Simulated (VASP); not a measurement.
BN (zincblende type), 2 atoms in the cell. It takes space group F-43m (No. 216, cubic). The conventional cell has a = 4.309 Å, b = 4.309 Å, c = 4.309 Å, α = 90.00°, β = 90.00°, γ = 90.00°. B (site symmetry -43m) has 4 N at 1.87 Å within 2.5 Å. N (site symmetry -43m) has 4 B at 1.87 Å within 2.5 Å. 

```yaml
Program: VASP 6.6.1
Task: relaxation of cell and atoms
Functional: LDA
Potentials_or_basis: VASP PAW LDA potentials, release 64 (B, N)
Cutoff: 600 eV
k_mesh: 15 × 15 × 15
Occupations: fermi-dirac, width 0.1 eV
Spin: no spin polarisation
Dipole_correction: no
Further_INCAR_settings: ALGO = Normal; EDIFF = 1e-07; IBRION = 2; EDIFFG = -0.005; NSW = 60; ISIF = 3
```

Potentials or basis: VASP PAW LDA potentials, release 64 (B, N).

The run is started by

```bash
$ cat potpaw_LDA.64/B/POTCAR potpaw_LDA.64/N/POTCAR > POTCAR
$ mpirun -np 1 vasp_std > vasp.out
```

Hardware: 1 thread of Intel Xeon 8259CL, on a shared host.

**Question.** Estimate the wall time of this run.

**Answer.** Wall time 46 s on 1 thread of Intel Xeon 8259CL, with other jobs on the host, peak memory 0.14 GiB. Counts: scf iterations 47, k points 120, ion steps 6.
